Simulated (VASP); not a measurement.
Wanted: the native input for a VASP 6.6.1 run.

* Task: relaxation of cell and atoms
* Functional: PBEsol
* Dispersion: D4
* Potentials or basis: VASP PAW PBE potentials, release 64 (Ge_d, K_sv)
* Cutoff: 600 eV
* k mesh: 6 × 6 × 6
* Occupations: fermi-dirac, width 0.05 eV
* Spin: no spin polarisation
* Dipole correction: no
* Further INCAR settings: ALGO = Normal; EDIFF = 1e-06; IBRION = 2; EDIFFG = -0.01; NSW = 60; ISIF = 3

The structure of K3Ge lies in POSCAR:

```
K3Ge
1.0
    0.0000000000      4.3110110000      4.3110110000
    4.3110110000      0.0000000000      4.3110110000
    4.3110110000      4.3110110000      0.0000000000
Ge K
1 3
Direct
    0.0000000000      0.0000000000      0.0000000000
    0.5000000000      0.5000000000      0.5000000000
    0.7500000000      0.7500000000      0.7500000000
    0.2500000000      0.2500000000      0.2500000000
```

The input as run:

INCAR

```
ALGO = Normal
EDIFF = 1E-6
EDIFFG = -0.01
ENCUT = 600
GGA = PS
IBRION = 2
ISIF = 3
ISMEAR = -1
IVDW = 13
LASPH = True
LCHARG = False
LREAL = False
LWAVE = False
NELM = 80
NSW = 60
PREC = Accurate
SIGMA = 0.05
```

KPOINTS

```
k-points
0
Gamma
  6 6 6
```

Potentials or basis: VASP PAW PBE potentials, release 64 (Ge_d, K_sv).

Command:

```sh
$ cat potpaw_PBE.64/Ge_d/POTCAR potpaw_PBE.64/K_sv/POTCAR > POTCAR
$ mpirun -np 1 vasp_std > vasp.out
```

Results of the run:

The relaxed volume is 36.76 Å³/atom and the relaxed cell is a = 5.924 Å, b = 5.924 Å, c = 5.924 Å, α = 60.00°, β = 60.00°, γ = 60.00°. The space group after relaxing (to 0.1 Å) is Fm-3m (No. 225), the energy gained by relaxing is 8.1 meV/atom and the ionic steps are 4. The pressure after relaxing is 0.0 GPa and the band gap on the k mesh is zero (an odd number of electrons rules out a gap without spin polarisation). The dispersion energy per atom is -0.047 eV.

Caveat: the PAW data sets were made with another functional, which shifts forces and pressure a little.

Wall time 8 min on 1 thread of Intel(R) Xeon(R) Platinum 8175M CPU @ 2.50GHz (Skylake/Cascade Lake), on a shared host, peak memory 0.4 GiB.
